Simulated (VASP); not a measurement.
# Ti (P-3m1) in VASP: single point with PBEsol

Aim: the single point of Ti with PBEsol.

Program: VASP 6.6.1. These are calculated values, not measurements. Logs are shortened: lines on timing, memory, paths and dates and some standing lists are left out, and cuts for length are marked.

**1. The cell of the first run**

Symmetry: P-3m1, No. 164, trigonal system. Conventional cell: a = 2.900 Å, b = 2.900 Å, c = 4.591 Å, α = 90.00°, β = 90.00°, γ = 120.00°. Ti (site symmetry 3m) has 12 Ti at 2.75 to 2.94 Å within 3.6 Å.

**2. Single point, PBEsol (atoms displaced along a vibrational mode)**

Contents of INCAR:

```
SYSTEM = Ti
ALGO = Fast
EDIFF = 1E-6
ENCUT = 520
GGA = PS
ISIF = 2
ISMEAR = 0
LASPH = .TRUE.
LCHARG = .FALSE.
LREAL = .FALSE.
LWAVE = .FALSE.
NBANDS = 19
NELM = 60
PREC = Accurate
SIGMA = 0.15
```

Contents of KPOINTS:

```
k-points
0
G
  24 24 14
  0 0 0
```

Contents of POSCAR:

```
Ti
1.0
    2.9004352003      0.0000000000      0.0000000000
   -1.4502176001      2.5118505655      0.0000000000
    0.0000000000      0.0000000000      4.5909904468
Ti
2
Direct
    0.3333333333      0.6666666667      0.2369309247
    0.6666666667      0.3333333333      0.7630690753
```

Potentials or basis: VASP PAW PBE potentials, release 64 (Ti_sv).

Run with:

```console
> cat potpaw_PBE.64/Ti_sv/POTCAR > POTCAR
> mpirun -np 1 vasp_std > vasp.out
```

OUTCAR:

```text
SYSTEM = Ti
   EDIFF = 1E-6
   ENCUT = 520
   GGA = PS
   ISIF = 2
   ISMEAR = 0
   LASPH = .TRUE.
   LREAL = .FALSE.
   NELM = 60
   PREC = Accurate

 ion  position               nearest neighbor table
   1  0.333  0.667  0.237-   2 2.75   2 2.75   2 2.75
   2  0.667  0.333  0.763-   1 2.75   1 2.75   1 2.75

  LATTYP: Found a hexagonal cell.
 ALAT       =     2.9004352003
 C/A-ratio  =     1.5828626153

  Lattice vectors:

 A1 = (   2.9004352003,   0.0000000000,   0.0000000000)
 A2 = (  -1.4502176001,   2.5118505655,   0.0000000000)
 A3 = (   0.0000000000,   0.0000000000,   4.5909904468)

Analysis of symmetry for initial positions (statically):
=====================================================================
 Subroutine PRICEL returns:
 Original cell was already a primitive cell.

 Routine SETGRP: Setting up the symmetry group for a
 hexagonal supercell.

 Subroutine GETGRP returns: Found 12 space group operations
 (whereof 12 operations were pure point group operations)
 out of a pool of 24 trial point group operations.

The static configuration has the point symmetry D_3d.

Analysis of symmetry for dynamics (positions and initial velocities):
=====================================================================
 Subroutine PRICEL returns:
 Original cell was already a primitive cell.

 Routine SETGRP: Setting up the symmetry group for a
 hexagonal supercell.

 Subroutine GETGRP returns: Found 12 space group operations
 (whereof 12 operations were pure point group operations)
 out of a pool of 24 trial point group operations.

The dynamic configuration has the point symmetry D_3d.

 Subroutine INISYM returns: Found 12 space group operations
 (whereof 12 operations are pure point group operations),
 and found     1 'primitive' translations

----------------------------------------------------------------------------------------

                                     Primitive cell

  volume of cell :      33.4475

  direct lattice vectors                    reciprocal lattice vectors
     2.900435200  0.000000000  0.000000000     0.344775846  0.199056428  0.000000000
    -1.450217600  2.511850566  0.000000000     0.000000000  0.398112855  0.000000000
     0.000000000  0.000000000  4.590990447     0.000000000  0.000000000  0.217817922

  length of vectors
     2.900435200  2.900435200  4.590990447     0.398112855  0.398112855  0.217817922

  position of ions in fractional coordinates (direct lattice)
     0.333333333  0.666666667  0.236930925
     0.666666667  0.333333333  0.763069075

  ion indices of the primitive-cell ions
[... 75 lines left out ...]
   EDIFF  = 0.1E-05   stopping-criterion for ELM
   LREAL  =      F    real-space projection
   EDIFFG = 0.1E-04   stopping-criterion for IOM
   NSW    =      0    number of steps for IOM
   IBRION =     -1    ionic relax: 0-MD 1-quasi-New 2-CG
   NFREE  =      0    steps in history (QN), initial steepest desc. (CG)
   ISIF   =      2    stress and relaxation
   ISYM   =      2    0-nonsym 1-usesym 2-fastsym
   POTIM  = 0.5000    time-step for ionic-motion
   TEBEG  =    0.0;   TEEND  =   0.0 temperature during run
   PSTRESS=    0.0 pullay stress
   NELECT =      24.0000    total number of electrons
   NUPDOWN=      -1.0000    fix difference up-down
   EMIN   =  10.00;   EMAX   =-10.00  energy-range for DOS
   EFERMI =   0.00;   METHOD = LEGACY
   ISMEAR =     0;   SIGMA  =   0.15  broadening in eV -4-tet -1-fermi 0-gaus
   EFERMI_NEDOS =   21; number of points for ismear=-14 and -15
   IALGO  =     68    algorithm
   IMIX   =      4    mixing-type and parameters
     AMIX     =   0.40;   BMIX     =  1.00
     AMIX_MAG =   1.60;   BMIX_MAG =  1.00
  volume/ion in A,a.u.               =      16.72       112.86
  Fermi-wavevector in a.u.,A,eV,Ry     =   1.465629  2.769638 29.226255  2.148069
  Thomas-Fermi vector in A             =   2.581463
   LORBIT       =      0    0 simple, 1 ext, 2 COOP (PROOUT), +10 PAW based schemes
   GGA     = PS    functional components
   LHFCALC =     F    Hartree Fock is set to
   AEXX    =    0.0000 exact exchange contribution
   IVDW    =     0    specifies the selected vdW correction
   LEPSILON=     F    determine dielectric tensor
   LRPA    =     F    only Hartree local field effects (RPA)
 non-spin polarized calculation
 RMM-DIIS sequential band-by-band and
 Gauss-broadening in eV      SIGMA  =   0.15
  energy-cutoff  :      520.00
  volume of cell :       33.45
 maximum number of plane-waves:       929
 NGX is ok and might be reduce to    24

 number of electron      23.9999999 magnetization

 Free energy of the ion-electron system (eV)
  ---------------------------------------------------
  ext. energy  EPLUGINS =         0.00000000
  ---------------------------------------------------
  free energy    TOTEN  =       -16.66185124 eV

  energy without entropy =      -16.63976149  energy(sigma->0) =      -16.65080636

 E-fermi :   8.6244     XC(G=0): -11.8109

 val. band max:        8.6238527365   @ k =  -0.0417   0.1667   0.4286
 cond. band min:       8.6244735514   @ k =   0.2917   0.2500   0.4286
 fundamental gap:      0.0006208149
 Fermi energy:         8.6243590160

 k-point     1 :       0.0000    0.0000    0.0000
  band No.  band energies     occupation
      1     -47.9624      2.00000
      2     -47.7871      2.00000
      3     -24.7109      2.00000
      4     -23.9668      2.00000
      5     -23.9668      2.00000
      6     -23.8759      2.00000
[... 505 lines left out ...]
      6     -24.1386      2.00000
[... 11 lines left out ...]
     18      12.4005      0.00000
     19      13.1469      0.00000

 [... further k-points ...]

------------------------ aborting loop because EDIFF is reached ----------------------------------------

  FORCE on cell =-STRESS in cart. coord.  units (eV):
  Direction    XX          YY          ZZ          XY          YZ          ZX
  --------------------------------------------------------------------------------------
  -------------------------------------------------------------------------------------
  Total        0.0377986      0.0377986      0.1937193      0.0000000      0.0000000      0.0000000
  in kB        1.8106007      1.8106007      9.2794039      0.0000000      0.0000000      0.0000000
  external PRESSURE =       4.3002018 kB  Pullay stress =       0.0000000 kB

 VOLUME and BASIS-vectors are now :
 -----------------------------------------------------------------------------
  energy-cutoff  :      520.00
  volume of cell :       33.45
      direct lattice vectors                 reciprocal lattice vectors
     2.900435200  0.000000000  0.000000000     0.344775846  0.199056428  0.000000000
    -1.450217600  2.511850566  0.000000000     0.000000000  0.398112855  0.000000000
     0.000000000  0.000000000  4.590990447     0.000000000  0.000000000  0.217817922

 POSITION                                       TOTAL-FORCE (eV/Angst)
 -----------------------------------------------------------------------------------
     -0.00000      1.67457      1.08775         0.000000     -0.000000      0.521645
      1.45022      0.83728      3.50324        -0.000000      0.000000     -0.521645
 -----------------------------------------------------------------------------------
    total drift:                                0.000000     -0.000000     -0.000000

  FREE ENERGIE OF THE ION-ELECTRON SYSTEM (eV)
  ---------------------------------------------------
  free  energy   TOTEN  =       -16.6618512358 eV

  energy  without entropy=      -16.6397614871  energy(sigma->0) =      -16.65080636
```

Wall time 8.3 min (1 thread of Intel Xeon 6975P-C (Granite Rapids), shared host); peak memory 0.49 GiB.

Results:

```yaml
Free_energy: -16.6619 eV
Pressure: 0.4 GPa
Largest_force: 0.522 eV/Å
Band_gap_on_the_k_mesh: zero (bands 12 and 13 overlap by 1.15 eV)
```

Forces in eV/Å, atoms in the order of the input:
```
Ti   0.000  0.000  0.522
Ti   0.000  0.000 -0.522
```

Levels at points of the mesh, in eV from the Fermi level:
| k point | band 10 | band 11 | band 12 | band 13 | band 14 | band 15 |
| --- | --- | --- | --- | --- | --- | --- |
| (0.00, 0.00, 0.00) | -2.82 | 0.60 | 0.75 | 0.75 | 1.20 | 1.20 |
| (0.50, 0.00, 0.00) | -2.35 | -1.93 | -0.59 | 0.43 | 0.64 | 1.27 |
| (0.00, 0.00, 0.50) | -4.36 | -0.34 | 0.53 | 0.63 | 0.63 | 0.66 |
| (0.50, 0.00, 0.50) | -2.61 | -1.06 | -0.69 | 1.42 | 1.47 | 1.49 |

Caveat: the cell differs from its parent crystal (atoms displaced along a vibrational mode); the PAW data sets were made with another functional, which shifts forces and pressure a little.
